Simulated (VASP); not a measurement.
Input of a VASP 6.6.1 run:

The input INCAR:

```
ALGO = Normal ; EDIFF = 1E-6
ENCUT = 520 ; GGA = PE
ISIF = 2 ; ISMEAR = 0
IVDW = 12 ; LASPH = True
LCHARG = False ; LREAL = False
LWAVE = False ; NBANDS = 20
NELM = 100 ; PREC = Accurate
SIGMA = 0.02
```

KPOINTS

```
k-points
0
Gamma
  12 12 12
```

File POSCAR:

```
WS2
1.0
    1.5638381621      0.9028823838      5.7837459096
   -1.5638381621      0.9028823838      5.7837459096
    0.0000000000     -1.8057647677      5.7837459096
W S
1 2
Direct
    0.0006248163      0.0006248163      0.0006248163
    0.2433455141      0.2433455141      0.2433455141
    0.4247296695      0.4247296695      0.4247296695
```

Potentials or basis: VASP PAW PBE potentials, release 64 (W_sv, S).

Command:

```console
$ cat potpaw_PBE.64/W_sv/POTCAR potpaw_PBE.64/S/POTCAR > POTCAR
$ mpirun -np 1 vasp_std > vasp.out
```

Problem. Predict the pressure.

Solution. 4.1 GPa.

Problem. What does it give for the band gap on the k mesh?

Solution. 0.70 eV (least direct gap 2.00 eV).

Problem. Predict the dispersion energy per atom.

Solution. -0.467 eV.

Caveat: the cell stands under pressure; spin-orbit coupling is left out, which moves the levels of the heavy elements. A k mesh can miss the band edges.

Time and hardware: a run of the PBE+D3(BJ) single point behind this (3 atoms in its input) took 4.4 min (wall time) on one MPI rank of AMD EPYC 9R45 (Zen 5). The host was shared with other jobs, which can slow a run.
